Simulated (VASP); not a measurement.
Crystal: ZrTa.

```xyz
2
Lattice="2.9161 0.0000 0.0000 0.0000 2.9161 0.0000 0.0000 0.0000 3.9831" Properties=species:S:1:pos:R:3 pbc="T T T"
Zr    1.4581    1.4581    1.9915
Ta    0.0000    0.0000    0.0000
```

The cell was generated, and may not be a known phase.

```yaml
Program: VASP 6.6.1
Task: relaxation of cell and atoms
Functional: PBE
Potentials_or_basis: VASP PAW PBE potentials, release 64 (Zr_sv, Ta_pv)
Cutoff: 500 eV
k_mesh: 6 × 6 × 4
Occupations: gaussian, width 0.1 eV
Spin: no spin polarisation
```

At the start: pressure 38.6 GPa; volume 16.94 Å³/atom.

How do energy, volume and symmetry change on relaxing?

Over 14 steps the energy falls by 439.8 meV/atom and the volume is 20.44 Å³/atom (+20.7 %); space group P4/mmm (No. 123, to 0.1 Å) before and after.

Step by step:
```csv
step,energy change (eV),largest force (eV/Å),pressure (GPa),volume (Å³)
1,0.0000,0.0000,38.59,33.87
2,0.8178,0.0000,-24.12,58.06
3,-0.8020,0.0000,-2.30,42.29
4,-0.8072,0.0000,-0.36,41.67
5,-0.8073,0.0000,0.19,41.50
6,-0.8087,0.0000,0.14,41.50
7,-0.8126,0.0000,0.05,41.49
8,-0.8277,0.0000,-0.12,41.44
9,-0.8560,0.0000,-0.42,41.20
10,-0.7855,0.0000,2.64,40.20
11,-0.8645,0.0000,-0.23,41.11
12,-0.8736,0.0000,0.18,40.72
13,-0.8789,0.0000,-0.16,40.93
14,-0.8796,0.0000,-0.10,40.87
```

Final structure:
```xyz
2
Lattice="2.8873 0.0000 0.0000 0.0000 2.8873 0.0000 0.0000 0.0000 4.9030" Properties=species:S:1:pos:R:3 pbc="T T T"
Zr    1.4436    1.4436    2.4515
Ta    2.8873    0.0000    0.0000
```

Caveat: the k points lie up to 0.36 Å⁻¹ apart in the final cell, too coarse for converged energies and pressures of a metal; the volume moved by over 15 % at a fixed basis, so the end points are rough.

Run time: the PBE cell relaxation behind this (2 atoms in its input) took 2.1 min of wall time on one MPI rank of Intel Xeon 8481C. Command: `mpirun -np 1 vasp_std > vasp.out`. The host was shared, so the time is rough.
